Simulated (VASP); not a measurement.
# BaTiO3 (P4/mmm) in VASP: single point with PBE

Aim: the single point of BaTiO3 with PBE.

Everything below comes from runs of VASP 6.6.1. Logs are shortened: lines on timing, memory, paths and dates and some standing lists are left out, and cuts for length are marked.

### Step 1. The cell of the first run

Symmetry: P4/mmm, No. 123, tetragonal system. The conventional cell has a = 3.984 Å, b = 3.984 Å, c = 4.002 Å, α = 90.00°, β = 90.00°, γ = 90.00°. Ba (site symmetry 4/mmm) has 12 O at 2.82 Å and 8 Ti at 3.46 Å within 3.7 Å. Within 2.6 Å of Ti (site symmetry 4/mmm) lie 6 O at 1.99 to 2.00 Å. O (site symmetry 4/mmm) has 2 Ti at 2.00 Å within 2.7 Å. O (site symmetry mmm) has 2 Ti at 1.99 Å within 2.6 Å.

### Step 2. Single point, PBE

INCAR reads:

```
SYSTEM = BaTiO3
PREC = Accurate ; ENCUT = 1340
EDIFF = 1E-6 ; ISMEAR = -1
SIGMA = 0.0618 ; LREAL = .FALSE.
LASPH = .TRUE. ; NELM = 120
ALGO = Normal ; ISIF = 2
LWAVE = .FALSE. ; LCHARG = .TRUE.
GGA = PE ; LELF = .TRUE.
LVHAR = .TRUE. ; NBANDS = 28
GGA_COMPAT = .FALSE.
```

KPOINTS reads:

```
Automatic mesh
0
G
  7 7 6
  0 0 0
```

POSCAR reads:

```
BaTiO3
1.0
    3.9842388100      0.0000000000      0.0000000000
    0.0000000000      3.9842388100      0.0000000000
    0.0000000000      0.0000000000      4.0023680000
Ba Ti O
1 1 3
Direct
    0.0000000000      0.0000000000      0.0000000000
    0.5000000000      0.5000000000      0.5000000000
    0.5000000000      0.5000000000      0.0000000000
    0.5000000000      0.0000000000      0.5000000000
    0.0000000000      0.5000000000      0.5000000000
```

Potentials or basis: VASP PAW PBE potentials, release 64 (Ba_sv, Ti_sv, O_h).

The run is started by

```
cat potpaw_PBE.64/Ba_sv/POTCAR potpaw_PBE.64/Ti_sv/POTCAR potpaw_PBE.64/O_h/POTCAR > POTCAR
mpirun -np 1 vasp_std > vasp.out
```

OUTCAR:

```text
SYSTEM = BaTiO3
   PREC = Accurate
   ENCUT = 1340
   EDIFF = 1E-6
   ISMEAR = -1
   LREAL = .FALSE.
   LASPH = .TRUE.
   NELM = 120
   ISIF = 2
   GGA = PE

 ion  position               nearest neighbor table
   1  0.000  0.000  0.000-   3 2.82   3 2.82   3 2.82   3 2.82   5 2.82   4 2.82   5 2.82   5 2.82
                             5 2.82   4 2.82   4 2.82   4 2.82   2 3.46   2 3.46   2 3.46   2 3.46
   2  0.500  0.500  0.500-   4 1.99   5 1.99   4 1.99   5 1.99   3 2.00   3 2.00   1 3.46   1 3.46
                             1 3.46   1 3.46   1 3.46   1 3.46   1 3.46   1 3.46
   3  0.500  0.500  0.000-   2 2.00   2 2.00   1 2.82   1 2.82   1 2.82   1 2.82
   4  0.500  0.000  0.500-   2 1.99   2 1.99   1 2.82   1 2.82   1 2.82   1 2.82
   5  0.000  0.500  0.500-   2 1.99   2 1.99   1 2.82   1 2.82   1 2.82   1 2.82

  LATTYP: Found a simple tetragonal cell.
 ALAT       =     3.9842388100
 C/A-ratio  =     1.0045502267

  Lattice vectors:

 A1 = (   3.9842388100,   0.0000000000,   0.0000000000)
 A2 = (   0.0000000000,   3.9842388100,   0.0000000000)
 A3 = (   0.0000000000,   0.0000000000,   4.0023680000)

Analysis of symmetry for initial positions (statically):
=====================================================================
 Subroutine PRICEL returns:
 Original cell was already a primitive cell.

 Routine SETGRP: Setting up the symmetry group for a
 simple tetragonal supercell.

 Subroutine GETGRP returns: Found 16 space group operations
 (whereof 16 operations were pure point group operations)
 out of a pool of 16 trial point group operations.

The static configuration has the point symmetry D_4h.

Analysis of symmetry for dynamics (positions and initial velocities):
=====================================================================
 Subroutine PRICEL returns:
 Original cell was already a primitive cell.

 Routine SETGRP: Setting up the symmetry group for a
 simple tetragonal supercell.

 Subroutine GETGRP returns: Found 16 space group operations
 (whereof 16 operations were pure point group operations)
 out of a pool of 16 trial point group operations.

The dynamic configuration has the point symmetry D_4h.

 Subroutine INISYM returns: Found 16 space group operations
 (whereof 16 operations are pure point group operations),
 and found     1 'primitive' translations

[... 93 lines left out ...]
   ICHARG =      2    charge: 1-file 2-atom 10-const
   ISPIN  =      1    spin polarized calculation?
   LNONCOLLINEAR =      F non collinear calculations
   LSORBIT =      F    spin-orbit coupling
   LASPH  =      T    aspherical Exc in radial PAW
   ENCUT  = 1340.0 eV  98.49 Ry    9.92 a.u.  11.89 11.89 11.95*2*pi/ulx,y,z
   NELM   =    120;   NELMIN=  2; NELMDL= -5     # of ELM steps
   EDIFF  = 0.1E-05   stopping-criterion for ELM
   LREAL  =      F    real-space projection
[... 7 lines left out ...]
   TEBEG  =    0.0;   TEEND  =   0.0 temperature during run
   PSTRESS=    0.0 pullay stress
   NELECT =      40.0000    total number of electrons
   NUPDOWN=      -1.0000    fix difference up-down
   EMIN   =  10.00;   EMAX   =-10.00  energy-range for DOS
   EFERMI =   0.00;   METHOD = LEGACY
   ISMEAR =    -1;   SIGMA  =   0.06  broadening in eV -4-tet -1-fermi 0-gaus
   EFERMI_NEDOS =   21; number of points for ismear=-14 and -15
   IALGO  =     38    algorithm
   IMIX   =      4    mixing-type and parameters
     AMIX     =   0.40;   BMIX     =  1.00
     AMIX_MAG =   1.60;   BMIX_MAG =  1.00
  volume/ion in A,a.u.               =      12.71        85.75
  Fermi-wavevector in a.u.,A,eV,Ry     =   1.403112  2.651497 26.786095  1.968722
  Thomas-Fermi vector in A             =   2.525806
   LORBIT       =      0    0 simple, 1 ext, 2 COOP (PROOUT), +10 PAW based schemes
   GGA     = PE    functional components
   LHFCALC =     F    Hartree Fock is set to
   AEXX    =    0.0000 exact exchange contribution
   IVDW    =     0    specifies the selected vdW correction
   LEPSILON=     F    determine dielectric tensor
   LRPA    =     F    only Hartree local field effects (RPA)
 non-spin polarized calculation
  energy-cutoff  :     1340.00
  volume of cell :       63.53
 maximum number of plane-waves:      7105
 NGX is ok and might be reduce to    48

 number of electron      40.0000002 magnetization

 Free energy of the ion-electron system (eV)
  ---------------------------------------------------
  ext. energy  EPLUGINS =         0.00000000
  ---------------------------------------------------
  free energy    TOTEN  =       -39.97573083 eV

  energy without entropy =      -39.97573074  energy(sigma->0) =      -39.97573079

 E-fermi :   5.1594     XC(G=0): -11.3123

 val. band max:        4.2274609568   @ k =   0.4286   0.4286   0.5000
 cond. band min:       6.0281616339   @ k =   0.0000   0.0000   0.0000
 fundamental gap:      1.8007006771
 Fermi energy:         5.1594462622

 k-point     1 :       0.0000    0.0000    0.0000
  band No.  band energies     occupation
      1     -52.3338      2.00000
      2     -28.5500      2.00000
      3     -28.5500      2.00000
      4     -28.5482      2.00000
      5     -20.5233      2.00000
      6     -12.6466      2.00000
[... 733 lines left out ...]
     27      12.6115      0.00000
     28      13.6970      0.00000

 [... further k-points ...]

------------------------ aborting loop because EDIFF is reached ----------------------------------------

  FORCE on cell =-STRESS in cart. coord.  units (eV):
  Direction    XX          YY          ZZ          XY          YZ          ZX
  --------------------------------------------------------------------------------------
  -------------------------------------------------------------------------------------
  Total        2.2584377      2.2584377      1.8798579      0.0000000      0.0000000      0.0000000
  in kB       56.9522583     56.9522583     47.4054052      0.0000000      0.0000000      0.0000000
  external PRESSURE =      53.7699740 kB  Pullay stress =       0.0000000 kB

 VOLUME and BASIS-vectors are now :
 -----------------------------------------------------------------------------
  energy-cutoff  :     1340.00
  volume of cell :       63.53
      direct lattice vectors                 reciprocal lattice vectors
     3.984238810  0.000000000  0.000000000     0.250988971  0.000000000  0.000000000
     0.000000000  3.984238810  0.000000000     0.000000000  0.250988971  0.000000000
     0.000000000  0.000000000  4.002368000     0.000000000  0.000000000  0.249852088

 POSITION                                       TOTAL-FORCE (eV/Angst)
 -----------------------------------------------------------------------------------
      0.00000      0.00000      0.00000         0.000000      0.000000      0.000000
      1.99212      1.99212      2.00118         0.000000      0.000000      0.000000
      1.99212      1.99212      0.00000         0.000000      0.000000      0.000000
      1.99212      0.00000      2.00118         0.000000      0.000000      0.000000
      0.00000      1.99212      2.00118         0.000000      0.000000      0.000000
 -----------------------------------------------------------------------------------
    total drift:                                0.000000     -0.000000     -0.000000

  FREE ENERGIE OF THE ION-ELECTRON SYSTEM (eV)
  ---------------------------------------------------
  free  energy   TOTEN  =       -39.9757308290 eV

  energy  without entropy=      -39.9757307445  energy(sigma->0) =      -39.97573079
```

OSZICAR:

```text
N       E                     dE             d eps       ncg     rms          rms(c)
DAV:   1     0.679295382076E+03    0.67930E+03   -0.36072E+04  2240   0.313E+03
DAV:   2     0.782586378272E+02   -0.60104E+03   -0.57411E+03  2324   0.653E+02
DAV:   3    -0.421513233368E+02   -0.12041E+03   -0.11276E+03  3352   0.215E+02
DAV:   4    -0.505623843230E+02   -0.84111E+01   -0.83802E+01  2996   0.549E+01
DAV:   5    -0.508945647314E+02   -0.33218E+00   -0.33191E+00  3528   0.104E+01    0.234E+01
DAV:   6    -0.400270065090E+02    0.10868E+02   -0.55440E+01  3304   0.663E+01    0.979E+00
DAV:   7    -0.401188456129E+02   -0.91839E-01   -0.10130E+01  3072   0.222E+01    0.676E+00
DAV:   8    -0.399715587341E+02    0.14729E+00   -0.66540E-01  2660   0.698E+00    0.368E+00
DAV:   9    -0.399997110171E+02   -0.28152E-01   -0.37182E-01  3256   0.548E+00    0.150E+00
DAV:  10    -0.399811579156E+02    0.18553E-01   -0.14410E-01  2644   0.395E+00    0.703E-01
DAV:  11    -0.399759973947E+02    0.51605E-02   -0.24305E-02  2968   0.961E-01    0.224E-01
DAV:  12    -0.399759547286E+02    0.42666E-04   -0.43403E-03  2684   0.661E-01    0.127E-01
DAV:  13    -0.399757317538E+02    0.22297E-03   -0.71483E-04  2708   0.301E-01    0.308E-02
DAV:  14    -0.399757299180E+02    0.18358E-05   -0.51915E-05  3328   0.578E-02    0.115E-02
DAV:  15    -0.399757316052E+02   -0.16872E-05   -0.14126E-05  3036   0.356E-02    0.781E-03
DAV:  16    -0.399757308290E+02    0.77621E-06   -0.23558E-06  2348   0.150E-02
   1 F= -.39975731E+02 E0= -.39975731E+02  d E =-.845046E-07
```

Wall time 5.6 min (1 thread of Intel Xeon Platinum 8259CL at 2.50GHz (Skylake/Cascade Lake), shared host); peak memory 0.52 GiB.

What came out:

```yaml
Free_energy: -39.9757 eV
Pressure: 5.4 GPa
Band_gap_on_the_k_mesh: 1.80 eV (least direct gap 1.90 eV)
```

Levels at points of the mesh, in eV from the valence-band top:
```
           k point  band 18  band 19  band 20  band 21  band 22  band 23
(0.00, 0.00, 0.00)    -0.10    -0.10    -0.10     1.80     1.80     1.81
(0.00, 0.00, 0.50)    -1.77    -0.67    -0.67     1.97     3.54     3.54
```

Caveat: the cell stands under pressure; spin-orbit coupling is left out, which moves the levels of the heavy elements. A k mesh can miss the band edges.
